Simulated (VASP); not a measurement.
The system is BeCd3S2.

```
Be Cd S
1.0
     2.80983   -5.07556    0.00000
     2.80983    5.07556    0.00000
     0.00000    0.00000    4.68967
Be Cd S
1 3 2
Direct
  0.00000 0.00000 0.00000
  0.50000 0.50000 0.50000
  0.66788 0.33212 0.00000
  0.33212 0.66788 0.00000
  0.50000 0.00000 0.50000
  0.00000 0.50000 0.50000
```

The cell was generated, and may not be a known phase.

| Quantity | Value |
| --- | --- |
| Program | VASP 6.6.1 |
| Task | relaxation of cell and atoms |
| Functional | PBE |
| Potentials or basis | VASP PAW PBE potentials, release 64 (Be, Cd, S) |
| Cutoff | 600 eV |
| k mesh | 8 × 8 × 8 |
| Occupations | gaussian, width 0.1 eV |
| Spin | no spin polarisation |

At the start: pressure 0.8 GPa; volume 22.29 Å³/atom.

Where does the relaxation end?

Over 22 steps the energy falls by 196.8 meV/atom and the volume is 22.80 Å³/atom (+2.3 %); space group Cmmm (No. 65, to 0.1 Å) before and after.

The path:
```
step  energy change (eV)  largest force (eV/Å)  pressure (GPa)  volume (Å³)
   1              0.0000                0.0967            0.82       133.76
   2             -0.0732                0.0834           -0.43       135.93
   3             -0.2271                0.0296           -3.12       142.15
   4             -0.3855                0.2031           -5.23       153.21
   5             -0.4110                0.2236           -5.21       153.32
   6             -0.4881                0.2896           -5.10       153.61
   7             -0.6406                0.4392           -4.66       153.96
   8             -0.8141                0.8080           -2.73       153.75
   9             -0.8614                0.7464           -2.50       152.13
  10             -0.9817                0.5521           -1.65       147.30
  11             -1.1012                0.1302            0.72       137.89
  12             -1.1034                0.0580            1.17       136.45
  13             -1.1315                0.0550            0.71       136.81
  14             -1.1586                0.3042           -0.19       137.67
  15             -1.1597                0.2669           -0.08       137.53
  16             -1.1655                0.2466           -0.05       137.43
  17             -1.1752                0.1791            0.07       137.09
  18             -1.1756                0.1581            0.11       136.99
  19             -1.1802                0.0362           -0.13       137.28
  20             -1.1804                0.0056           -0.18       137.35
  21             -1.1808                0.0100            0.05       136.69
  22             -1.1808                0.0065            0.00       136.83
```

Final structure:
```yaml
crystal:
  lattice:
    - [2.41901, -4.49350, 0.00000]
    - [2.41901, 4.49350, 0.00000]
    - [0.00000, 0.00000, 6.29386]
  atoms:
    - { symbol: Be, position: [0.00000, 0.00000, 0.00000] }
    - { symbol: Cd, position: [0.50000, 0.50000, 0.50000] }
    - { symbol: Cd, position: [0.66492, 0.33508, 0.00000] }
    - { symbol: Cd, position: [0.33508, 0.66492, 0.00000] }
    - { symbol: S, position: [0.50000, 0.00000, 0.50000] }
    - { symbol: S, position: [0.00000, 0.50000, 0.50000] }
```

Caveat: a cell axis changed by over 15 % at a fixed basis, so the end point is rough.

Run time: the PBE cell relaxation behind this (6 atoms in its input) needed 2 h of wall time on one MPI rank of virtual AMD Turin. Command: `mpirun -np 1 vasp_std > vasp.out`. The host was shared with other jobs, which can slow a run.
